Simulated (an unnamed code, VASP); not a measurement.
## Two plane-wave programs on SF6

```
CELL_PARAMETERS angstrom
5.68969 0.00000 0.00000
-1.89656 5.36430 0.00000
0.00000 0.00000 25.63212
ATOMIC_POSITIONS crystal
S 0.76964 0.60253 0.66192
F 0.60915 0.71310 0.69978
F 0.93021 0.49249 0.62345
F 0.81153 0.43321 0.70826
F 0.72757 0.77334 0.61492
F 0.01785 0.82238 0.67840
F 0.52158 0.38336 0.64480
```

Alike in both runs: task single point; functional PBE; dispersion D3(BJ); k mesh 4 × 4 × 1; occupations gaussian, width 0.1 eV; no spin polarisation.

|  | VASP | unnamed code |
| --- | --- | --- |
| version | VASP 6.6.1 | unnamed code |
| potentials or method | VASP PAW PBE potentials, release 64 (S, F) | scalar-relativistic, plane waves, PAW |
| plane-wave cutoff (eV) | 520 | 420 |
| valence electrons in the cell | 48 | 48 |

```csv
,VASP,unnamed code,unnamed code less VASP
gap on the k mesh at the Fermi level (eV),6.13,6.21,+0.081
rms of the force components (eV/Å),0.163,0.201,+0.0378
```

Atom by atom the forces differ by 0.066 eV/Å (rms over components).

Run times:

|  | VASP | unnamed code |
| --- | --- | --- |
| wall time | not given | 6 s |
| run on | 1 core | 4 threads |
| processor | virtual AMD Turin | Arm Neoverse V2 |
| launch command | `mpirun -np 1 vasp_std > vasp.out` | `dft run input.yaml --threads 4 --pin off --max-ram 10240MiB --backend cpu --events-out ev --progress --plain --runs-dir out` |

Each run was timed once on a shared host, so it is rough. A run may also have computed things that aren't shown. The unnamed code was a development build. These times show the scale of the cost.
